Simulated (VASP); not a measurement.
# InReSb2Te (P3m1) in VASP: notebook

Runs on InReSb2Te. Level: PBE. Tasks: single point.

Everything below comes from runs of VASP 6.6.1. Logs are shortened: lines on timing, memory, paths and dates and some standing lists are left out, and cuts for length are marked.

## (1) The cell of the first run

The structure is trigonal, space group P3m1 (No. 156). Conventional cell: a = 3.782 Å, b = 3.782 Å, c = 11.151 Å, α = 90.00°, β = 90.00°, γ = 120.00°. Within 4.1 Å of In (site symmetry 3m) lie 3 Te at 3.09 Å and 3 Sb at 3.50 Å and 6 In at 3.78 Å. Re (site symmetry 3m) has 6 Sb at 2.69 to 2.75 Å within 3.6 Å. Within 3.6 Å of Sb (site symmetry 3m) lie 3 Re at 2.75 Å and 1 Sb at 3.24 Å and 3 In at 3.50 Å. Sb (site symmetry 3m) has 3 Re at 2.69 Å and 1 Te at 2.99 Å and 1 Sb at 3.24 Å within 3.6 Å. Te (site symmetry 3m) has 1 Sb at 2.99 Å and 3 In at 3.09 Å and 6 Te at 3.78 Å within 3.9 Å.

The cell was generated, and may not be a known phase.

## (2) Single point, PBE

Input file INCAR:

```
PREC = Accurate
ENCUT = 600
EDIFF = 1E-6
ISMEAR = 0
SIGMA = 0.1
LREAL = F
LASPH = T
NELM = 120
ALGO = Normal
ISIF = 2
LWAVE = F
LCHARG = T
GGA = PE
LELF = T
LVHAR = T
NBANDS = 26
GGA_COMPAT = F
```

Input file KPOINTS:

```
regular mesh
0
Gamma
  6 6 2
```

Input file POSCAR:

```
InReSb2Te
1.0
    3.7820161184      0.0000000000      0.0000000000
   -1.8910080592      3.2753220361      0.0000000000
    0.0000000000      0.0000000000     11.1511725171
In Re Sb Te
1 1 2 1
Direct
    0.0000000000      0.0000000000      0.5615822824
    0.0000000000      0.0000000000      0.1670225096
    0.3333333333      0.6666666667      0.3163472625
    0.3333333333      0.6666666667      0.0254850574
    0.3333333333      0.6666666667      0.7570271082
```

Potentials or basis: VASP PAW PBE potentials, release 64 (In_d, Re, Sb, Te).

Started as:

```console
$ cat potpaw_PBE.64/In_d/POTCAR potpaw_PBE.64/Re/POTCAR potpaw_PBE.64/Sb/POTCAR potpaw_PBE.64/Te/POTCAR > POTCAR
$ mpirun -np 1 vasp_std > vasp.out
```

OUTCAR:

```text
PREC = Accurate
   ENCUT = 600
   EDIFF = 1E-6
   ISMEAR = 0
   LREAL = F
   LASPH = T
   NELM = 120
   ISIF = 2
   GGA = PE

 ion  position               nearest neighbor table
   1  0.000  0.000  0.562-   5 3.09   5 3.09   5 3.09   3 3.50   3 3.50   3 3.50
   2  0.000  0.000  0.167-   4 2.69   4 2.69   4 2.69   3 2.75   3 2.75   3 2.75
   3  0.333  0.667  0.316-   2 2.75   2 2.75   2 2.75   4 3.24   1 3.50   1 3.50   1 3.50
   4  0.333  0.667  0.025-   2 2.69   2 2.69   2 2.69   5 2.99   3 3.24
   5  0.333  0.667  0.757-   4 2.99   1 3.09   1 3.09   1 3.09

  LATTYP: Found a hexagonal cell.
 ALAT       =     3.7820161184
 C/A-ratio  =     2.9484730281

  Lattice vectors:

 A1 = (   3.7820161184,   0.0000000000,   0.0000000000)
 A2 = (  -1.8910080592,   3.2753220361,   0.0000000000)
 A3 = (   0.0000000000,   0.0000000000,  11.1511725171)

Analysis of symmetry for initial positions (statically):
=====================================================================
 Subroutine PRICEL returns:
 Original cell was already a primitive cell.

 Routine SETGRP: Setting up the symmetry group for a
 hexagonal supercell.

 Subroutine GETGRP returns: Found  6 space group operations
 (whereof  6 operations were pure point group operations)
 out of a pool of 24 trial point group operations.

The static configuration has the point symmetry C_3v.

Analysis of symmetry for dynamics (positions and initial velocities):
=====================================================================
 Subroutine PRICEL returns:
 Original cell was already a primitive cell.

 Routine SETGRP: Setting up the symmetry group for a
 hexagonal supercell.

 Subroutine GETGRP returns: Found  6 space group operations
 (whereof  6 operations were pure point group operations)
 out of a pool of 24 trial point group operations.

The dynamic configuration has the point symmetry C_3v.

 Subroutine INISYM returns: Found  6 space group operations
 (whereof  6 operations are pure point group operations),
 and found     1 'primitive' translations

----------------------------------------------------------------------------------------

                                     Primitive cell

  volume of cell :     138.1332

  direct lattice vectors                    reciprocal lattice vectors
     3.782016118  0.000000000  0.000000000     0.264409238  0.152656745  0.000000000
    -1.891008059  3.275322036  0.000000000     0.000000000  0.305313489  0.000000000
     0.000000000  0.000000000 11.151172517     0.000000000  0.000000000  0.089676668

  length of vectors
     3.782016118  3.782016118 11.151172517     0.305313489  0.305313489  0.089676668

  position of ions in fractional coordinates (direct lattice)
     0.000000000  0.000000000  0.561582282
     0.000000000  0.000000000  0.167022510
     0.333333333  0.666666667  0.316347263
     0.333333333  0.666666667  0.025485057
     0.333333333  0.666666667  0.757027108

  ion indices of the primitive-cell ions
   primitive index   ion index
                 1           1
                 2           2
                 3           3
                 4           4
                 5           5

----------------------------------------------------------------------------------------

 KPOINTS: regular mesh

Automatic generation of k-mesh.
 Grid dimensions read from file:
 generate k-points for:    6    6    2

 Generating k-lattice:

  Cartesian coordinates                     Fractional coordinates (reciprocal lattice)
     0.044068206  0.025442791  0.000000000     0.166666667  0.000000000  0.000000000
     0.000000000  0.050885582  0.000000000     0.000000000  0.166666667  0.000000000
     0.000000000  0.000000000  0.044838334     0.000000000  0.000000000  0.500000000

  Length of vectors
     0.050885582  0.050885582  0.044838334

  Shift w.r.t. Gamma in fractional coordinates (k-lattice)
     0.000000000  0.000000000  0.000000000

 Subroutine IBZKPT returns following result:
 ===========================================

 Found     14 irreducible k-points:

 Following reciprocal coordinates:
            Coordinates               Weight
  0.000000  0.000000  0.000000      1.000000
  0.166667  0.000000  0.000000      6.000000
  0.333333  0.000000  0.000000      6.000000
  0.500000  0.000000  0.000000      3.000000
  0.166667  0.166667  0.000000      6.000000
  0.333333  0.166667  0.000000     12.000000
  0.333333  0.333333  0.000000      2.000000
  0.000000  0.000000  0.500000      1.000000
  0.166667  0.000000  0.500000      6.000000
  0.333333  0.000000  0.500000      6.000000
  0.500000  0.000000  0.500000      3.000000
  0.166667  0.166667  0.500000      6.000000
  0.333333  0.166667  0.500000     12.000000
  0.333333  0.333333  0.500000      2.000000
   k-points           NKPTS =     14   k-points in BZ     NKDIM =     14   number of bands    NBANDS=     26
   number of dos      NEDOS =    301   number of ions     NIONS =      5
   total plane-waves  NPLWV =  81000
   dimension x,y,z NGX =    30 NGY =   30 NGZ =   90
   dimension x,y,z NGXF=    60 NGYF=   60 NGZF=  180
   ions per type =               1   1   2   1
   NGX,Y,Z   is equivalent  to a cutoff of  13.19, 13.19, 13.42 a.u.
   NGXF,Y,Z  is equivalent  to a cutoff of  26.37, 26.37, 26.84 a.u.
 SYSTEM =  unknown system
   PREC   = accura    normal or accurate (medium, high low for compatibility)
   ISTART =      0    job   : 0-new  1-cont  2-samecut
   ICHARG =      2    charge: 1-file 2-atom 10-const
   ISPIN  =      1    spin polarized calculation?
   LNONCOLLINEAR =      F non collinear calculations
   LSORBIT =      F    spin-orbit coupling
   LASPH  =      T    aspherical Exc in radial PAW
   ENCUT  =  600.0 eV  44.10 Ry    6.64 a.u.   7.55  7.55 22.27*2*pi/ulx,y,z
   NELM   =    120;   NELMIN=  2; NELMDL= -5     # of ELM steps
   EDIFF  = 0.1E-05   stopping-criterion for ELM
   LREAL  =      F    real-space projection
   EDIFFG = 0.1E-04   stopping-criterion for IOM
   NSW    =      0    number of steps for IOM
   IBRION =     -1    ionic relax: 0-MD 1-quasi-New 2-CG
   NFREE  =      0    steps in history (QN), initial steepest desc. (CG)
   ISIF   =      2    stress and relaxation
   ISYM   =      2    0-nonsym 1-usesym 2-fastsym
   POTIM  = 0.5000    time-step for ionic-motion
   TEBEG  =    0.0;   TEEND  =   0.0 temperature during run
   PSTRESS=    0.0 pullay stress
   NELECT =      36.0000    total number of electrons
   NUPDOWN=      -1.0000    fix difference up-down
   EMIN   =  10.00;   EMAX   =-10.00  energy-range for DOS
   EFERMI =   0.00;   METHOD = LEGACY
   ISMEAR =     0;   SIGMA  =   0.10  broadening in eV -4-tet -1-fermi 0-gaus
   EFERMI_NEDOS =   21; number of points for ismear=-14 and -15
   IALGO  =     38    algorithm
   IMIX   =      4    mixing-type and parameters
     AMIX     =   0.40;   BMIX     =  1.00
     AMIX_MAG =   1.60;   BMIX_MAG =  1.00
  volume/ion in A,a.u.               =      27.63       186.43
  Fermi-wavevector in a.u.,A,eV,Ry     =   1.045706  1.976098 14.877991  1.093502
  Thomas-Fermi vector in A             =   2.180513
   LORBIT       =      0    0 simple, 1 ext, 2 COOP (PROOUT), +10 PAW based schemes
   GGA     = PE    functional components
   LHFCALC =     F    Hartree Fock is set to
   AEXX    =    0.0000 exact exchange contribution
   IVDW    =     0    specifies the selected vdW correction
   LEPSILON=     F    determine dielectric tensor
   LRPA    =     F    only Hartree local field effects (RPA)
 non-spin polarized calculation
 Gauss-broadening in eV      SIGMA  =   0.10
  energy-cutoff  :      600.00
  volume of cell :      138.13
 maximum number of plane-waves:      4657
   NGX = 15   NGY = 15   NGZ = 45

 number of electron      36.0000000 magnetization

 Free energy of the ion-electron system (eV)
  ---------------------------------------------------
  ext. energy  EPLUGINS =         0.00000000
  ---------------------------------------------------
  free energy    TOTEN  =       -25.09577710 eV

  energy without entropy =      -25.08637679  energy(sigma->0) =      -25.09107695

 E-fermi :   6.5349     XC(G=0):  -9.9276

 val. band max:        6.4931645183   @ k =   0.0000   0.0000   0.5000
 cond. band min:       6.6015171781   @ k =   0.3333   0.1667   0.0000
 fundamental gap:      0.1083526598
 Fermi energy:         6.5348755833

 k-point     1 :       0.0000    0.0000    0.0000
  band No.  band energies     occupation
      1      -7.7908      2.00000
      2      -7.7908      2.00000
      3      -7.7898      2.00000
      4      -7.7237      2.00000
      5      -7.7237      2.00000
      6      -5.6564      2.00000
[... 18 lines left out ...]
     25      11.7286      0.00000
     26      12.5479      0.00000

 k-point     2 :       0.1667    0.0000    0.0000
  band No.  band energies     occupation
      1      -7.8049      2.00000
      2      -7.7706      2.00000
      3      -7.7652      2.00000
      4      -7.7486      2.00000
      5      -7.7267      2.00000
      6      -5.3630      2.00000
[... 18 lines left out ...]
     25      12.2512      0.00000
     26      12.5617      0.00000

 k-point     3 :       0.3333    0.0000    0.0000
  band No.  band energies     occupation
      1      -7.8390      2.00000
      2      -7.7922      2.00000
      3      -7.7405      2.00000
      4      -7.7267      2.00000
      5      -7.7056      2.00000
      6      -4.6516      2.00000
[... 282 lines left out ...]
 k-point    13 :       0.3333    0.1667    0.5000
  band No.  band energies     occupation
      1      -7.8387      2.00000
      2      -7.7861      2.00000
      3      -7.7551      2.00000
      4      -7.7221      2.00000
      5      -7.6946      2.00000
      6      -4.1965      2.00000
[... 18 lines left out ...]
     25      10.7484      0.00000
     26      11.4601      0.00000

 k-point    14 :       0.3333    0.3333    0.5000
  band No.  band energies     occupation
      1      -7.8283      2.00000
      2      -7.7729      2.00000
      3      -7.7424      2.00000
      4      -7.7350      2.00000
      5      -7.7144      2.00000
      6      -3.9598      2.00000
[... 18 lines left out ...]
     25      10.4919      0.00000
     26      11.9502      0.00000

------------------------ aborting loop because EDIFF is reached ----------------------------------------

  FORCE on cell =-STRESS in cart. coord.  units (eV):
  Direction    XX          YY          ZZ          XY          YZ          ZX
  --------------------------------------------------------------------------------------
  -------------------------------------------------------------------------------------
  Total       -0.0937701     -0.0937701     -0.0832729      0.0000000      0.0000000      0.0000000
  in kB       -1.0876194     -1.0876194     -0.9658650      0.0000000      0.0000000      0.0000000
  external PRESSURE =      -1.0470346 kB  Pullay stress =       0.0000000 kB

 VOLUME and BASIS-vectors are now :
 -----------------------------------------------------------------------------
  energy-cutoff  :      600.00
  volume of cell :      138.13
      direct lattice vectors                 reciprocal lattice vectors
     3.782016118  0.000000000  0.000000000     0.264409238  0.152656745  0.000000000
    -1.891008059  3.275322036  0.000000000     0.000000000  0.305313489  0.000000000
     0.000000000  0.000000000 11.151172517     0.000000000  0.000000000  0.089676668

 POSITION                                       TOTAL-FORCE (eV/Angst)
 -----------------------------------------------------------------------------------
      0.00000      0.00000      6.26230        -0.000000     -0.000000      0.002962
      0.00000      0.00000      1.86250         0.000000     -0.000000     -0.010954
     -0.00000      2.18355      3.52764         0.000000     -0.000000     -0.032197
     -0.00000      2.18355      0.28419         0.000000     -0.000000      0.039194
     -0.00000      2.18355      8.44174        -0.000000      0.000000      0.000995
 -----------------------------------------------------------------------------------
    total drift:                                0.000000     -0.000000     -0.000980

  FREE ENERGIE OF THE ION-ELECTRON SYSTEM (eV)
  ---------------------------------------------------
  free  energy   TOTEN  =       -25.0957770993 eV

  energy  without entropy=      -25.0863767950  energy(sigma->0) =      -25.09107695
```

Run time: 3.9 min. Hardware: 1 thread of Intel Xeon 8481C, shared host; peak memory 0.32 GiB.

Results:

```yaml
Free_energy: -25.0958 eV
Pressure: -0.1 GPa
Largest_force: 0.039 eV/Å
Band_gap_on_the_k_mesh: zero (bands 18 and 19 overlap by 1.40 eV)
```

Forces in eV/Å, atoms in the order of the input:
```
In   0.000  0.000  0.003
Re   0.000  0.000 -0.011
Sb   0.000  0.000 -0.032
Sb   0.000  0.000  0.039
Te   0.000  0.000  0.001
```

Caveat: spin-orbit coupling is left out, which moves the levels of the heavy elements.

## (3) Single point, PBE

This run uses another cell than the first one, of 24.81 Å³/atom.

Input file INCAR:

```
SYSTEM = InReSb2Te
PREC = Accurate ; ENCUT = 600
EDIFF = 1E-6 ; ISMEAR = 0
SIGMA = 0.1 ; LREAL = .False.
LASPH = .True. ; NELM = 120
ALGO = Normal ; ISIF = 2
LWAVE = .False. ; LCHARG = .False.
GGA = PE ; NBANDS = 26
GGA_COMPAT = .False.
```

Input file KPOINTS:

```
Automatic mesh
0
Gamma
  6 6 2
  0 0 0
```

Input file POSCAR:

```
InReSb2Te
1.0
    3.8215621445      0.0000000000      0.0000000000
   -1.9107810723      3.3095698993      0.0000000000
    0.0000000000      0.0000000000      9.8086855710
In Re Sb Te
1 1 2 1
Direct
    0.0000000000      0.0000000000      0.0102608111
    0.3333333333      0.6666666667      0.3939053414
    0.3333333333      0.6666666667      0.8174388893
    0.6666666667      0.3333333333      0.2275098184
    0.6666666667      0.3333333333      0.5508861498
```

Potentials or basis: VASP PAW PBE potentials, release 64 (In_d, Re, Sb, Te).

Started as:

```console
$ cat potpaw_PBE.64/In_d/POTCAR potpaw_PBE.64/Re/POTCAR potpaw_PBE.64/Sb/POTCAR potpaw_PBE.64/Te/POTCAR > POTCAR
$ mpirun -np 1 vasp_std > vasp.out
```

Run time: 2.2 min. Hardware: 1 thread of Intel Xeon 8481C, shared host; peak memory 0.31 GiB.

The run converged. Its results:

```yaml
Free_energy: -24.4900 eV
Pressure: 3.8 GPa
Largest_force: 0.227 eV/Å
Band_gap_on_the_k_mesh: zero (bands 18 and 19 overlap by 2.23 eV)
```

Forces in eV/Å, atoms in the order of the input:
```
In   0.000  0.000 -0.158
Re   0.000  0.000 -0.066
Sb   0.000  0.000 -0.035
Sb   0.000  0.000  0.227
Te   0.000  0.000  0.032
```

Stress tensor (GPa, compression positive):
```
1.00 0.00 0.00
0.00 1.00 0.00
0.00 0.00 9.48
```

Levels at points of the mesh, in eV from the Fermi level:
| k point | band 14 | band 15 | band 16 | band 17 | band 18 | band 19 | band 20 | band 21 | band 22 | band 23 |
| --- | --- | --- | --- | --- | --- | --- | --- | --- | --- | --- |
| (0.00, 0.00, 0.00) | -1.87 | -0.80 | 1.09 | 1.49 | 1.49 | 2.28 | 2.28 | 2.83 | 2.83 | 2.87 |
| (0.50, 0.00, 0.00) | -2.67 | -1.73 | -1.73 | -1.07 | -0.25 | 0.08 | 0.61 | 0.67 | 1.94 | 2.55 |
| (0.00, 0.00, 0.50) | -1.87 | -1.87 | 0.16 | 1.57 | 1.57 | 2.06 | 2.06 | 2.98 | 2.98 | 4.05 |
| (0.50, 0.00, 0.50) | -2.34 | -1.61 | -1.51 | -1.27 | -0.20 | 0.05 | 0.17 | 0.80 | 2.32 | 3.33 |

Caveat: the stress differs along the axes, from 1 to 9 GPa; spin-orbit coupling is left out, which moves the levels of the heavy elements.

The gap in the log of VASP goes by the Fermi energy; the results here count the filled bands.